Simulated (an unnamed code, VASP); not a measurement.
## Two plane-wave programs on Ga2AsN

```
CELL_PARAMETERS angstrom
-2.50735 2.50735 0.00000
-2.49447 -5.00182 2.45841
2.54168 2.54168 5.04557
ATOMIC_POSITIONS crystal
Ga 0.02344 0.04688 0.04593
Ga 0.76287 0.52574 0.22025
Ga 0.47637 0.95274 0.44490
Ga 0.23622 0.47244 0.79721
N 0.19556 0.39112 0.08604
N 0.93288 0.86575 0.28878
As 0.68161 0.36323 0.54977
As 0.44106 0.88211 0.81712
```

Alike in both runs: functional LDA; k mesh 6 × 6 × 4; occupations gaussian, width 0.1 eV; no spin polarisation.

The unnamed code relaxed the structure, and its values are those at the end. VASP's run is a single point on that final structure, the one shown.

|  | VASP | unnamed code |
| --- | --- | --- |
| version | VASP 6.6.1 | unnamed code |
| potentials or method | VASP PAW LDA potentials, release 64 (Ga_d, N, As) | scalar-relativistic, plane waves, PAW |
| plane-wave cutoff (eV) | 600 | 420 |
| valence electrons in the cell | 72 | 92 |

```csv
,VASP,unnamed code,unnamed code less VASP
gap on the k mesh at the Fermi level (eV),none,none,-
pressure (GPa),0.4,-0.1,-0.52
rms of the force components (eV/Å),0.015,0.017,+0.0017
```

The unnamed code warns that its potentials were made for another functional, while VASP's fit it. LDA's correlation is that of Perdew and Zunger in VASP and of Perdew and Wang (1992) in the unnamed code. A gap of «none» marks a metal or a gap that the smearing closes. VASP's potentials hold 72 valence electrons a cell and the unnamed code's 92, so a difference there can come from the potentials and not from the codes.

Cost of the runs:

|  | unnamed code | VASP |
| --- | --- | --- |
| wall time | 22 s | not given |
| run on | 4 threads | 1 core |
| processor | AMD EPYC 9R45 (Zen 5) | virtual AMD Turin |
| launch command | `dft run input.yaml --threads 4 --pin off --max-ram 12288MiB --backend cpu --events-out ev --progress --plain --runs-dir out` | `mpirun -np 1 vasp_std > vasp.out` |

Each time is that of a single run on a host shared with other jobs, which can slow it. The unnamed code's time covers its whole relaxation, of 6 steps. The unnamed code was a development build.
